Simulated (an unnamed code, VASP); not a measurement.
## WSe2: VASP beside the unnamed code

File INCAR:

```
PREC = Accurate
ENCUT = 600
EDIFF = 1E-6
ISMEAR = 0
SIGMA = 0.02
LREAL = False
LASPH = True
NELM = 100
ALGO = Normal
ISIF = 3
LWAVE = False
LCHARG = False
IBRION = 2
NSW = 100
EDIFFG = -0.002
```

Contents of KPOINTS:

```
Automatic mesh
0
Gamma
  9 9 2
```

POSCAR

```
WSe2
1.0
    3.3199329200      0.0000000000      0.0000000000
   -1.6599664600      2.8751462500      0.0000000000
    0.0000000000      0.0000000000     13.7371873000
W Se
2 4
Direct
    0.6666666700      0.3333333300      0.7500000000
    0.3333333300      0.6666666700      0.2500000000
    0.3333333300      0.6666666700      0.8710007900
    0.6666666700      0.3333333300      0.3710007900
    0.3333333300      0.6666666700      0.6289992100
    0.6666666700      0.3333333300      0.1289992100
```

Input for the unnamed code:

```yaml
crystal:
  lattice:
    - [3.31993292, 0.0, 0.0]
    - [-1.65996646, 2.87514625, 0.0]
    - [0.0, 0.0, 13.7371873]
  atoms:
    - { symbol: W, position: [0.66666667, 0.33333333, 0.75] }
    - { symbol: W, position: [0.33333333, 0.66666667, 0.25] }
    - { symbol: Se, position: [0.33333333, 0.66666667, 0.87100079] }
    - { symbol: Se, position: [0.66666667, 0.33333333, 0.37100079] }
    - { symbol: Se, position: [0.33333333, 0.66666667, 0.62899921] }
    - { symbol: Se, position: [0.66666667, 0.33333333, 0.12899921] }
basis:
  ecutwfc: 600.0
kpoints:
  mp_grid: { grid: [9, 9, 2] }
hamiltonian:
  xc: lda
  pseudopotentials: { kind: paw, paw: { folder: soft_1 } }
scf:
  occupations: { method: gaussian, width: 0.02 }
output:
  forces: true
  stress: true
  eigenvalues: true
relax:
  adjacent_minimum: "off"
  f_tol: 0.002
  max_steps: 80
  cell: { stress_tol: 0.02 }
```

Alike in both runs: task relaxation of cell and atoms; functional LDA; k mesh 9 × 9 × 2; occupations gaussian, width 0.02 eV; no spin polarisation.

```csv
,VASP,unnamed code
version,VASP 6.6.1,unnamed code
potentials or method,"VASP PAW LDA potentials, release 64 (W_sv, Se)","scalar-relativistic, plane waves, PAW"
plane-wave cutoff (eV),600,600
valence electrons in the cell,52,92
```

|  | VASP | unnamed code | unnamed code less VASP |
| --- | --- | --- | --- |
| gap on the k mesh at the Fermi level, each at its own relaxed structure (eV) | 0.98 | 0.99 | +0.012 |
| relaxed volume (Å³/atom) | 19.62 | 19.55 | -0.076 |
| relaxed length of the cell vector where the two differ most in proportion (Å) | 3.255 | 3.250 | -0.0049 |

The unnamed code warns that its potentials were made for another functional, while VASP's fit it. LDA's correlation is that of Perdew and Zunger in VASP and of Perdew and Wang (1992) in the unnamed code. VASP's potentials hold 52 valence electrons a cell and the unnamed code's 92, so a difference there can come from the potentials and not from the codes.

Spin-orbit coupling is off throughout.

How long it took:

- unnamed code: 73 s of wall time on 4 threads of an Intel Xeon Platinum 8259CL (Skylake/Cascade Lake), started by `dft run input.yaml --threads 4 --pin off --max-ram 12288MiB --backend cpu --events-out ev --progress --plain --runs-dir out`.

Each time is that of a single run on a shared host, so it is rough. The unnamed code's time covers its whole relaxation, of 8 steps. The unnamed code was a development build.
